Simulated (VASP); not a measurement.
# Ga2AsP (P1) in VASP: further runs

Ga2AsP is run at these levels: r2SCAN; tasks: single point.

All numbers are computed with VASP 6.6.1; they aren't measurements. Logs are shortened: lines on timing, memory, paths and dates and some standing lists are left out, and cuts for length are marked.

## Step 1: The cell of the first run

The typed cell holds 16 atoms: a = 7.863 Å, b = 7.863 Å, c = 5.553 Å, α = 90.00°, β = 90.00°, γ = 90.00°.

## Step 2: Single point, r2SCAN

POSCAR reads:

```
Ga2AsP
1.0
    7.8626560021      0.0000000000      0.0000000000
    0.0000000000      7.8626560021      0.0000000000
    0.0000000000      0.0000000000      5.5531814462
P Ga As
4 8 4
Direct
    0.0007637368      0.0095929416     -0.0009012852
    0.0005766499      0.5026188350     -0.0045638703
    0.5090727610      0.0073824926      0.0161017609
    0.4990337869      0.4986949701      0.0009835803
    0.0037753146      0.2529952982      0.7543212914
    0.2482279524      0.0008041812      0.2442491774
   -0.0053370006      0.7511938712      0.7562111991
    0.2492249438      0.5005664751      0.2384528604
    0.4980287830      0.2455322984      0.7598021136
    0.7564785994      0.0001078516      0.2450136040
    0.5016288388      0.7415318689      0.7567035294
    0.7466189540      0.4993949880      0.2414360152
    0.2467072195      0.2557269451      0.4995284283
    0.2510132708      0.7470948746      0.5047951390
    0.7512235049      0.2521083206      0.4996775320
    0.7484102062      0.7448357143      0.4947409024
```

INCAR.step1 reads:

```
PREC     = Accurate       # precision mode
ENCUT    = 520            # plane-wave cutoff, eV
ISMEAR   = -1             # smearing method
SIGMA    = 0.02           # smearing width, eV
LREAL    = Auto         
LASPH    = T              # aspherical terms in the spheres
NELM     = 100            # most SCF steps
NBANDS   = 86             # bands
GGA      = PE             # functional
ALGO     = Normal         # electronic algorithm
EDIFF    = 1E-4           # SCF threshold, eV
LWAVE    = T              # write WAVECAR
LCHARG   = F              # write CHGCAR
```

INCAR.step2 reads:

```
PREC     = Accurate       # precision mode
ENCUT    = 520            # plane-wave cutoff, eV
EDIFF    = 1E-6           # SCF threshold, eV
ISMEAR   = -1             # smearing method
SIGMA    = 0.02           # smearing width, eV
LREAL    = Auto         
LASPH    = T              # aspherical terms in the spheres
NELM     = 100            # most SCF steps
ALGO     = Normal         # electronic algorithm
ISIF     = 2              # what is computed and relaxed
LWAVE    = F              # write WAVECAR
LCHARG   = F              # write CHGCAR
METAGGA  = R2SCAN         # meta-GGA
LMIXTAU  = T            
NBANDS   = 86             # bands
ISTART   = 1
```

KPOINTS reads:

```
Automatic mesh
0
Gamma
  2 2 2
```

Potentials or basis: VASP PAW PBE potentials, release 64 (P, Ga_d, As).

Started as:

```sh
cat potpaw_PBE.64/P/POTCAR potpaw_PBE.64/Ga_d/POTCAR potpaw_PBE.64/As/POTCAR > POTCAR
cp INCAR.step1 INCAR
mpirun -np 1 vasp_std > vasp.out
cp INCAR.step2 INCAR
mpirun -np 1 vasp_std > vasp.out
```

OUTCAR:

```text
PREC = Accurate
   ENCUT = 520
   EDIFF = 1E-6
   ISMEAR = -1
   LREAL = Auto
   LASPH = T
   NELM = 100
   ISIF = 2
   METAGGA = R2SCAN
   ISTART = 1

 ion  position               nearest neighbor table
   1  0.001  0.010  0.999-   5 2.35  10 2.36   6 2.38   7 2.44
   2  0.001  0.503  0.995-   7 2.36   8 2.38   5 2.38  12 2.42
   3  0.509  0.007  0.016-  10 2.32   9 2.35   6 2.41  11 2.54
   4  0.499  0.499  0.001-  11 2.34  12 2.36   8 2.37   9 2.40
   5  0.004  0.253  0.754-   1 2.35   2 2.38  13 2.38  15 2.44
   6  0.248  0.001  0.244-   1 2.38   3 2.41  13 2.46  14 2.46
[... 8 lines left out ...]
  15  0.751  0.252  0.500-  12 2.42  10 2.43   5 2.44   9 2.46
  16  0.748  0.745  0.495-  12 2.39   7 2.42  11 2.43  10 2.44

  LATTYP: Found a simple tetragonal cell.
 ALAT       =     7.8626560021
 C/A-ratio  =     0.7062729750

  Lattice vectors:

 A1 = (   7.8626560021,   0.0000000000,   0.0000000000)
 A2 = (   0.0000000000,   7.8626560021,   0.0000000000)
 A3 = (   0.0000000000,   0.0000000000,   5.5531814462)

Analysis of symmetry for initial positions (statically):
=====================================================================
 Subroutine PRICEL returns:
 Original cell was already a primitive cell.

 Routine SETGRP: Setting up the symmetry group for a
 simple tetragonal supercell.

 Subroutine GETGRP returns: Found  1 space group operations
 (whereof  1 operations were pure point group operations)
 out of a pool of 16 trial point group operations.

The static configuration has the point symmetry C_1 .

Analysis of symmetry for dynamics (positions and initial velocities):
=====================================================================
 Subroutine PRICEL returns:
 Original cell was already a primitive cell.

 Routine SETGRP: Setting up the symmetry group for a
 simple tetragonal supercell.

 Subroutine GETGRP returns: Found  1 space group operations
 (whereof  1 operations were pure point group operations)
 out of a pool of 16 trial point group operations.

The dynamic configuration has the point symmetry C_1 .

 Subroutine INISYM returns: Found  1 space group operations
 (whereof  1 operations are pure point group operations),
 and found     1 'primitive' translations

----------------------------------------------------------------------------------------

                                     Primitive cell

  volume of cell :     343.3052

  direct lattice vectors                    reciprocal lattice vectors
     7.862656002  0.000000000  0.000000000     0.127183486  0.000000000  0.000000000
     0.000000000  7.862656002  0.000000000     0.000000000  0.127183486  0.000000000
     0.000000000  0.000000000  5.553181446     0.000000000  0.000000000  0.180076954

  length of vectors
     7.862656002  7.862656002  5.553181446     0.127183486  0.127183486  0.180076954

  position of ions in fractional coordinates (direct lattice)
     0.000763737  0.009592942  0.999098715
     0.000576650  0.502618835  0.995436130
     0.509072761  0.007382493  0.016101761
     0.499033787  0.498694970  0.000983580
     0.003775315  0.252995298  0.754321291
     0.248227952  0.000804181  0.244249177
[... 8 lines left out ...]
     0.751223505  0.252108321  0.499677532
     0.748410206  0.744835714  0.494740902

  ion indices of the primitive-cell ions
   primitive index   ion index
                 1           1
                 2           2
                 3           3
                 4           4
                 5           5
                 6           6
[... 8 lines left out ...]
                15          15
                16          16

----------------------------------------------------------------------------------------

 KPOINTS: Automatic mesh

Automatic generation of k-mesh.
 Grid dimensions read from file:
 generate k-points for:    2    2    2

 Generating k-lattice:

  Cartesian coordinates                     Fractional coordinates (reciprocal lattice)
     0.063591743  0.000000000  0.000000000     0.500000000  0.000000000  0.000000000
     0.000000000  0.063591743  0.000000000     0.000000000  0.500000000  0.000000000
     0.000000000  0.000000000  0.090038477     0.000000000  0.000000000  0.500000000

  Length of vectors
     0.063591743  0.063591743  0.090038477

  Shift w.r.t. Gamma in fractional coordinates (k-lattice)
     0.000000000  0.000000000  0.000000000

 Subroutine IBZKPT returns following result:
 ===========================================

 Found      8 irreducible k-points:

 Following reciprocal coordinates:
            Coordinates               Weight
  0.000000  0.000000  0.000000      1.000000
  0.500000  0.000000  0.000000      1.000000
  0.000000  0.500000  0.000000      1.000000
  0.500000  0.500000  0.000000      1.000000
  0.000000  0.000000  0.500000      1.000000
  0.500000  0.000000  0.500000      1.000000
  0.000000  0.500000  0.500000      1.000000
  0.500000  0.500000  0.500000      1.000000
   k-points           NKPTS =      8   k-points in BZ     NKDIM =      8   number of bands    NBANDS=     86
   number of dos      NEDOS =    301   number of ions     NIONS =     16
   total plane-waves  NPLWV = 151200
   dimension x,y,z NGX =    60 NGY =   60 NGZ =   42
   dimension x,y,z NGXF=   120 NGYF=  120 NGZF=   84
   ions per type =               4   8   4
   NGX,Y,Z   is equivalent  to a cutoff of  12.69, 12.69, 12.57 a.u.
   NGXF,Y,Z  is equivalent  to a cutoff of  25.37, 25.37, 25.15 a.u.
 SYSTEM =  unknown system
   PREC   = accura    normal or accurate (medium, high low for compatibility)
   ISTART =      1    job   : 0-new  1-cont  2-samecut
   ICHARG =      0    charge: 1-file 2-atom 10-const
   ISPIN  =      1    spin polarized calculation?
   LNONCOLLINEAR =      F non collinear calculations
   LSORBIT =      F    spin-orbit coupling
   LASPH  =      T    aspherical Exc in radial PAW
   ENCUT  =  520.0 eV  38.22 Ry    6.18 a.u.  14.62 14.62 10.33*2*pi/ulx,y,z
   NELM   =    100;   NELMIN=  2; NELMDL=  0     # of ELM steps
   EDIFF  = 0.1E-05   stopping-criterion for ELM
   LREAL  =      T    real-space projection
   EDIFFG = 0.1E-04   stopping-criterion for IOM
   NSW    =      0    number of steps for IOM
   IBRION =     -1    ionic relax: 0-MD 1-quasi-New 2-CG
   NFREE  =      0    steps in history (QN), initial steepest desc. (CG)
   ISIF   =      2    stress and relaxation
   ISYM   =      2    0-nonsym 1-usesym 2-fastsym
   POTIM  = 0.5000    time-step for ionic-motion
   TEBEG  =    0.0;   TEEND  =   0.0 temperature during run
   PSTRESS=    0.0 pullay stress
   NELECT =     144.0000    total number of electrons
   NUPDOWN=      -1.0000    fix difference up-down
   EMIN   =  10.00;   EMAX   =-10.00  energy-range for DOS
   EFERMI =   0.00;   METHOD = LEGACY
   ISMEAR =    -1;   SIGMA  =   0.02  broadening in eV -4-tet -1-fermi 0-gaus
   EFERMI_NEDOS =   21; number of points for ismear=-14 and -15
   IALGO  =     38    algorithm
   IMIX   =      4    mixing-type and parameters
     AMIX     =   0.40;   BMIX     =  1.00
     AMIX_MAG =   1.60;   BMIX_MAG =  1.00
  volume/ion in A,a.u.               =      21.46       144.80
  Fermi-wavevector in a.u.,A,eV,Ry     =   1.225469  2.315800 20.432866  1.501773
  Thomas-Fermi vector in A             =   2.360505
   LORBIT       =      0    0 simple, 1 ext, 2 COOP (PROOUT), +10 PAW based schemes
   METAGGA = R2SCAN    functional components
   LHFCALC =     F    Hartree Fock is set to
   AEXX    =    0.0000 exact exchange contribution
   IVDW    =     0    specifies the selected vdW correction
   LEPSILON=     F    determine dielectric tensor
   LRPA    =     F    only Hartree local field effects (RPA)
 non-spin polarized calculation
  energy-cutoff  :      520.00
  volume of cell :      343.31
 maximum number of plane-waves:      9300
 NGX is ok and might be reduce to    60
   NGX = 29   NGY = 29   NGZ = 21

 number of electron     144.0000001 magnetization

 Free energy of the ion-electron system (eV)
  ---------------------------------------------------
  ext. energy  EPLUGINS =         0.00000000
  ---------------------------------------------------
  free energy    TOTEN  =      -193.29347695 eV

  energy without entropy =     -193.29347695  energy(sigma->0) =     -193.29347695

 E-fermi :   4.6506     XC(G=0): -10.3809

 val. band max:        4.1492973083   @ k =   0.0000   0.0000   0.0000
 cond. band min:       5.5743098579   @ k =   0.0000   0.0000   0.0000
 fundamental gap:      1.4250125496
 Fermi energy:         4.6505574335

 k-point     1 :       0.0000    0.0000    0.0000
  band No.  band energies     occupation
      1     -11.2452      2.00000
      2     -11.2285      2.00000
      3     -11.2164      2.00000
      4     -11.2049      2.00000
      5     -11.1900      2.00000
      6     -11.1828      2.00000
[... 76 lines left out ...]
     83       7.5731      0.00000
     84       8.1192      0.00000

 k-point     2 :       0.5000    0.0000    0.0000
  band No.  band energies     occupation
      1     -11.2346      2.00000
      2     -11.2199      2.00000
      3     -11.2163      2.00000
      4     -11.2070      2.00000
      5     -11.1986      2.00000
      6     -11.1889      2.00000
[... 511 lines left out ...]
     83       8.5530      0.00000
     84       8.6106      0.00000

 k-point     8 :       0.5000    0.5000    0.5000
  band No.  band energies     occupation
      1     -11.2165      2.00000
      2     -11.2061      2.00000
      3     -11.1982      2.00000
      4     -11.1864      2.00000
      5     -11.1839      2.00000
      6     -11.1805      2.00000
[... 76 lines left out ...]
     83       9.7727      0.00000
     84       9.8287      0.00000
 [bands above 84 left out]

------------------------ aborting loop because EDIFF is reached ----------------------------------------

  FORCE on cell =-STRESS in cart. coord.  units (eV):
  Direction    XX          YY          ZZ          XY          YZ          ZX
  --------------------------------------------------------------------------------------
  -------------------------------------------------------------------------------------
  Total        1.5897307      0.8868238     -0.6313491     -0.0421220     -0.9938816      0.2943162
  in kB        7.4191426      4.1387338     -2.9464543     -0.1965798     -4.6383638      1.3735496
  external PRESSURE =       2.8704740 kB  Pullay stress =       0.0000000 kB

 VOLUME and BASIS-vectors are now :
 -----------------------------------------------------------------------------
  energy-cutoff  :      520.00
  volume of cell :      343.31
      direct lattice vectors                 reciprocal lattice vectors
     7.862656002  0.000000000  0.000000000     0.127183486  0.000000000  0.000000000
     0.000000000  7.862656002  0.000000000     0.000000000  0.127183486  0.000000000
     0.000000000  0.000000000  5.553181446     0.000000000  0.000000000  0.180076954

 POSITION                                       TOTAL-FORCE (eV/Angst)
 -----------------------------------------------------------------------------------
      0.00600      0.07543      5.54818         0.128014     -0.716844     -0.138944
      0.00453      3.95192      5.52784        -0.233124     -0.009968      0.299666
      4.00266      0.05805      0.08942        -0.720036     -0.856392     -0.770451
      3.92373      3.92107      0.00546         0.012704     -0.184517     -0.070982
      0.02968      1.98921      4.18888        -0.443959      0.272689      0.136859
      1.95173      0.00632      1.35636         0.322704     -0.020188      0.092423
[... 8 lines left out ...]
      5.90661      1.98224      2.77480        -0.100088     -0.194447      0.249714
      5.88449      5.85639      2.74739         0.075198      0.453486      0.169050
 -----------------------------------------------------------------------------------
    total drift:                                0.011795     -0.021178     -0.013850

  FREE ENERGIE OF THE ION-ELECTRON SYSTEM (eV)
  ---------------------------------------------------
  free  energy   TOTEN  =      -193.2934769531 eV

  energy  without entropy=     -193.2934769531  energy(sigma->0) =     -193.29347695
```

Wall time 38 min (1 thread of Intel Xeon 8259CL, shared host); peak memory 0.51 GiB.

Results:

```yaml
Free_energy: -193.2935 eV
Pressure: 0.3 GPa
Largest_force: 1.358 eV/Å
Band_gap_on_the_k_mesh: 1.43 eV
```

Forces in eV/Å, atoms in the order of the input:
```
P    0.128 -0.717 -0.139
P   -0.233 -0.010  0.300
P   -0.720 -0.856 -0.770
P    0.013 -0.185 -0.071
Ga  -0.444  0.273  0.137
Ga   0.323 -0.020  0.092
Ga   0.301  0.218  0.153
Ga  -0.068  0.222 -0.044
Ga   0.177  0.234 -0.047
Ga   0.046  0.156  0.205
Ga  -0.030  0.819  0.437
Ga   0.346 -0.240 -0.378
As   0.448 -0.475 -0.087
As  -0.262  0.322 -0.206
As  -0.100 -0.194  0.250
As   0.075  0.453  0.169
```

Stress tensor (GPa, compression positive):
```
 0.74 -0.02  0.14
-0.02  0.41 -0.46
 0.14 -0.46 -0.29
```

Caveat: the k points lie up to 0.57 Å⁻¹ apart; the PAW data sets were made with another functional, which shifts forces and pressure a little. A k mesh can miss the band edges.

## Step 3: Single point, r2SCAN

POSCAR reads:

```
Ga2AsP
1.0
    7.8626560021      0.0000000000      0.0000000000
    0.0000000000      7.8626560021      0.0000000000
    0.0000000000      0.0000000000      5.5531814462
P Ga As
4 8 4
Direct
    0.0001348145      0.0040780113     -0.0000911189
    0.0004390374      0.5009211899     -0.0020278466
    0.5038787146      0.0035110273      0.0067669318
    0.4996473201      0.4997212137      0.0004393878
    0.0014914807      0.2509267860      0.7570074993
    0.2492534329      0.0002813299      0.2423742161
   -0.0019880051      0.7503108362      0.7576248031
    0.2497583513      0.5001082330      0.2404427107
    0.4992404601      0.2483274099      0.7590119359
    0.7522341049     -0.0000330677      0.2425578946
    0.5005710537      0.7466632139      0.7575959908
    0.7486736032      0.4998841357      0.2416711957
    0.2486879751      0.2521843763      0.4998691339
    0.2504539178      0.7488582736      0.5017912753
    0.7504618030      0.2508141014      0.4997522640
    0.7494135567      0.7480266208      0.4980789889
```

INCAR.step1 reads:

```
SYSTEM = Ga2AsP
  ALGO = Normal
  EDIFF = 1E-4
  ENCUT = 520
  GGA = PE
  ISMEAR = -1
  LASPH = .TRUE.
  LCHARG = .FALSE.
  LREAL = Auto
  LWAVE = .TRUE.
  NBANDS = 86
  NELM = 80
  PREC = Accurate
  SIGMA = 0.02
```

INCAR.step2 reads:

```
SYSTEM = Ga2AsP
  ALGO = Normal
  EDIFF = 1E-6
  ENCUT = 520
  ISIF = 2
  ISMEAR = -1
  ISTART = 1
  LASPH = .TRUE.
  LCHARG = .FALSE.
  LMIXTAU = .TRUE.
  LREAL = Auto
  LWAVE = .FALSE.
  METAGGA = R2SCAN
  NBANDS = 86
  NELM = 80
  PREC = Accurate
  SIGMA = 0.02
```

KPOINTS reads:

```
k-points
0
G
  2 2 2
  0 0 0
```

Potentials or basis: VASP PAW PBE potentials, release 64 (P, Ga_d, As).

Started as:

```sh
cat potpaw_PBE.64/P/POTCAR potpaw_PBE.64/Ga_d/POTCAR potpaw_PBE.64/As/POTCAR > POTCAR
cp INCAR.step1 INCAR
mpirun -np 1 vasp_std > vasp.out
cp INCAR.step2 INCAR
mpirun -np 1 vasp_std > vasp.out
```

Wall time 28 min (1 thread of AMD EPYC 7R13, shared host); peak memory 0.51 GiB.

It converged, with:

```yaml
Free_energy: -193.4623 eV
Pressure: 0.1 GPa
Largest_force: 0.663 eV/Å
Band_gap_on_the_k_mesh: 1.50 eV
```

Forces in eV/Å, atoms in the order of the input:
```
P    0.060 -0.332 -0.076
P   -0.112 -0.003  0.141
P   -0.319 -0.444 -0.376
P    0.006 -0.080 -0.028
Ga  -0.186  0.122  0.045
Ga   0.133 -0.002  0.034
Ga   0.137  0.112  0.088
Ga  -0.029  0.088 -0.042
Ga   0.079  0.124 -0.004
Ga   0.024  0.075  0.096
Ga  -0.005  0.406  0.249
Ga   0.155 -0.095 -0.175
As   0.169 -0.186 -0.025
As  -0.104  0.127 -0.087
As  -0.037 -0.077  0.105
As   0.029  0.163  0.055
```

Stress tensor (GPa, compression positive):
```
 0.55  0.00  0.08
 0.00  0.35 -0.25
 0.08 -0.25 -0.45
```

Levels at points of the mesh, in eV from the valence-band top:
```tsv
k point	band 68	band 69	band 70	band 71	band 72	band 73	band 74	band 75	band 76	band 77
(0.00, 0.00, 0.00)	-1.06	-1.04	-0.08	-0.04	0.00	1.50	1.55	1.81	1.90	1.95
(0.50, 0.00, 0.00)	-2.41	-1.45	-1.43	-0.32	-0.28	2.24	2.28	2.87	2.89	2.96
(0.00, 0.50, 0.00)	-2.44	-1.46	-1.42	-0.34	-0.30	2.23	2.24	2.88	2.89	2.94
(0.50, 0.50, 0.00)	-1.81	-1.77	-1.76	-1.75	-1.73	2.26	2.27	2.30	2.35	3.71
(0.00, 0.00, 0.50)	-1.24	-1.20	-1.17	-0.95	-0.93	1.58	1.60	1.63	1.63	2.09
(0.50, 0.00, 0.50)	-1.79	-1.72	-1.69	-1.29	-1.26	2.60	2.61	2.89	2.90	3.49
(0.00, 0.50, 0.50)	-1.82	-1.75	-1.68	-1.29	-1.26	2.57	2.61	2.87	2.91	3.50
(0.50, 0.50, 0.50)	-1.34	-1.27	-1.25	-1.23	-1.19	3.09	3.13	3.15	3.23	3.28
```

Caveat: the k points lie up to 0.57 Å⁻¹ apart; the PAW data sets were made with another functional, which shifts forces and pressure a little.

[end of part 1 of 2]
